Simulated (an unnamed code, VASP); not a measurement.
**One calculation of Ni, two programs**

Contents of INCAR:

```
PREC = Accurate
ENCUT = 600
EDIFF = 1E-6
ISMEAR = -1
SIGMA = 0.03
LREAL = False
LASPH = True
NELM = 120
ALGO = Normal
ISIF = 2
LWAVE = False
LCHARG = False
GGA = CA
NBANDS = 11
GGA_COMPAT = False
```

The input KPOINTS:

```
Automatic mesh
0
Gamma
  16 16 16
```

Contents of POSCAR:

```
Ni
1.0
    0.0000000000      1.7104399105      1.7104399105
    1.7104399105      0.0000000000      1.7104399105
    1.7104399105      1.7104399105      0.0000000000
Ni
1
Direct
    0.0000000000      0.0000000000      0.0000000000
```

Input for the unnamed code:

```yaml
crystal:
  lattice:
    - [0.0, 1.7104399105, 1.7104399105]
    - [1.7104399105, 0.0, 1.7104399105]
    - [1.7104399105, 1.7104399105, 0.0]
  atoms:
    - { symbol: Ni, position: [0.0, 0.0, 0.0] }
hamiltonian:
  xc: lda
  pseudopotentials:
    kind: paw
    paw:
      Ni: "pseudopotentials/Ni.paw"
basis:
  ecutwfc: 420
  fft_grid_basis: typed
kpoints:
  mp_grid: { grid: [16, 16, 16], shift: [0, 0, 0] }
magnetization:
  spin_polarized: false
scf:
  occupations: { method: fermi_dirac, width: 0.03 }
  lower_state_search: "off"
output:
  stress: true
```

Alike in both runs: task single point; functional LDA; k mesh 16 × 16 × 16; occupations fermi-dirac, width 0.03 eV; no spin polarisation.

|  | VASP | unnamed code |
| --- | --- | --- |
| version | VASP 6.6.1 | unnamed code |
| potentials or method | VASP PAW LDA potentials, release 64 (Ni), cutoff 600 eV | plane waves (420 eV) with PAW, scalar-relativistic |
| valence electrons in the cell | 10 | 18 |

```csv
,VASP,unnamed code,unnamed code less VASP
pressure (GPa),-0.7,-0.6,+0.15
```

LDA's correlation is that of Perdew and Zunger in VASP and of Perdew and Wang (1992) in the unnamed code. VASP's potentials hold 10 valence electrons a cell and the unnamed code's 18, so a difference there can come from the potentials and not from the codes.

How long it took:

- unnamed code: 0.94 s of wall time on 2 threads of an Arm Neoverse V1, started by `dft run input.yaml --threads 2 --pin off --max-ram 5120MiB --backend cpu --events-out ev --progress --plain --runs-dir out`.

Each run was timed once on a shared host, so it is rough. A time includes anything else that the run computed. The unnamed code was a development build.
